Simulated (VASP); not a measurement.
Input of a VASP 6.6.1 run:

INCAR

```
SYSTEM = Ta
PREC = Accurate
ENCUT = 400
EDIFF = 1E-8
ISMEAR = -1
SIGMA = 0.05
LREAL = .FALSE.
LASPH = .TRUE.
NELM = 120
ALGO = Normal
ISIF = 2
LWAVE = .FALSE.
LCHARG = .FALSE.
GGA = PE
LEFG = .TRUE.
NBANDS = 12
GGA_COMPAT = .FALSE.
```

The input KPOINTS:

```
Automatic mesh
0
G
  14 14 14
  0 0 0
```

The input POSCAR:

```
Ta
1.0
    0.0000000000      2.1527323733      2.1527323733
    2.1527323733      0.0000000000      2.1527323733
    2.1527323733      2.1527323733      0.0000000000
Ta
1
Direct
    0.0000000000      0.0000000000      0.0000000000
```

Potentials or basis: VASP PAW PBE potentials, release 64 (Ta_pv).

Run with:

```bash
$ cat potpaw_PBE.64/Ta_pv/POTCAR > POTCAR
$ mpirun -np 1 vasp_std > vasp.out
```

**Question.** Estimate the pressure.

**Answer.** -10.0 GPa.

Caveat: without QUAD_EFG the Cq values of the log hold for a quadrupole moment of 1 mb, not for the nuclei.

Timing: the VASP run behind this took 20 s on one MPI rank of Intel Xeon 8259CL. The host was shared with other jobs, which can slow a run.
